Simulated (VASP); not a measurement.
Wanted: the native input for a VASP 6.6.1 run.

- Task: single point
- Functional: PBE
- Potentials or basis: VASP PAW PBE potentials, release 64 (Cs_sv, H)
- Cutoff: 500 eV
- k mesh: 6 × 6 × 6
- Occupations: gaussian, width 0.01 eV
- Spin: no spin polarisation
- Dipole correction: no
- Further INCAR settings: ALGO = Normal; EDIFF = 1e-06; NBANDS = 12

The structure of CsH lies in POSCAR:

```
CsH
1.0
    0.0000000000      3.4951746631      3.4951746631
    3.4951746631      0.0000000000      3.4951746631
    3.4951746631      3.4951746631      0.0000000000
Cs H
1 1
Direct
    0.0000000000      0.0000000000      0.0000000000
    0.2500000000      0.2500000000      0.2500000000
```

One way to write it, as run:

INCAR

```
SYSTEM = CsH
ALGO = Normal ; EDIFF = 1E-6
ENCUT = 500 ; GGA = PE
GGA_COMPAT = .False. ; ISIF = 2
ISMEAR = 0 ; LASPH = .True.
LCHARG = .True. ; LELF = .True.
LREAL = .False. ; LVHAR = .True.
LWAVE = .False. ; NBANDS = 12
NELM = 120 ; PREC = Accurate
SIGMA = 0.01
```

KPOINTS

```
k-points
0
Gamma
  6 6 6
  0 0 0
```

Potentials or basis: VASP PAW PBE potentials, release 64 (Cs_sv, H).

Launch:

```console
$ cat potpaw_PBE.64/Cs_sv/POTCAR potpaw_PBE.64/H/POTCAR > POTCAR
$ mpirun -np 1 vasp_std > vasp.out
```

Results of the run:

| Item | Value |
| --- | --- |
| Pressure | 0.0 GPa |
| Band gap on the k mesh | 2.88 eV, indirect (least direct gap 2.91 eV) |

Caveat: spin-orbit coupling is left out, which moves the levels of the heavy elements.

Wall time 36 s on 1 thread of Intel Xeon 8259CL, with other jobs on the host, peak memory 0.21 GiB.
